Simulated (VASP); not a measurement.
Crystal: Mg7Te.

```xyz
8
Lattice="6.5776 0.0000 0.0000 -3.2888 5.6963 0.0000 0.0000 0.0000 5.1652" Properties=species:S:1:pos:R:3 pbc="T T T"
Mg    4.9308    2.8468    2.5826
Mg    1.6468    2.8468    2.5826
Mg    3.2888    0.0028    2.5826
Mg    0.0000    1.8470    0.0000
Mg   -1.6892    4.7728    0.0000
Mg    1.6892    4.7728    0.0000
Mg    3.2888    1.8988    0.0000
Te    0.0000    0.0000    2.5826
```

The cell was generated, and may not be a known phase.

| Property | Result |
| --- | --- |
| Program | VASP 6.6.1 |
| Task | relaxation of cell and atoms |
| Functional | PBE |
| Potentials or basis | VASP PAW PBE potentials, release 64 (Mg, Te) |
| Cutoff | 600 eV |
| k mesh | 3 × 3 × 3 |
| Occupations | gaussian, width 0.2 eV |
| Spin | no spin polarisation |

At the start: pressure -1.2 GPa; volume 24.19 Å³/atom.

Problem. How do energy, volume and symmetry change on relaxing?

Solution. Over 5 steps the energy falls by 23.5 meV/atom and the volume is 23.40 Å³/atom (-3.3 %); space group P-6m2 (No. 187, to 0.1 Å) before and after.

Step by step:
```tsv
step	energy change (eV)	largest force (eV/Å)	pressure (GPa)	volume (Å³)
1	0.0000	0.4394	-1.16	193.53
2	-0.0916	0.4131	-0.37	188.62
3	-0.1417	0.3459	0.89	182.49
4	-0.1781	0.1897	0.38	184.96
5	-0.1879	0.0455	-0.02	187.22
```

Final structure:
```
CELL_PARAMETERS angstrom
6.35490 0.00000 0.00000
-3.17745 5.50350 0.00000
0.00000 0.00000 5.35298
ATOMIC_POSITIONS crystal
Mg 0.99687 0.49844 0.50000
Mg 0.50156 0.49844 0.50000
Mg 0.50156 0.00313 0.50000
Mg 0.17136 0.34273 0.00000
Mg 0.17136 0.82864 0.00000
Mg 0.65727 0.82864 0.00000
Mg 0.66667 0.33333 0.00000
Te 0.00000 0.00000 0.50000
```

Caveat: the k points lie up to 0.39 Å⁻¹ apart in the final cell, too coarse for converged energies and pressures of a metal; the relaxation stopped at a loose force limit of 0.08 eV/Å, so its end isn't a converged minimum.

Cost: the PBE cell relaxation behind this (8 atoms in its input) needed 5.8 min of wall time on one MPI rank of Intel Xeon 8481C. Command: `mpirun -np 1 vasp_std > vasp.out`. The host was shared with other jobs.
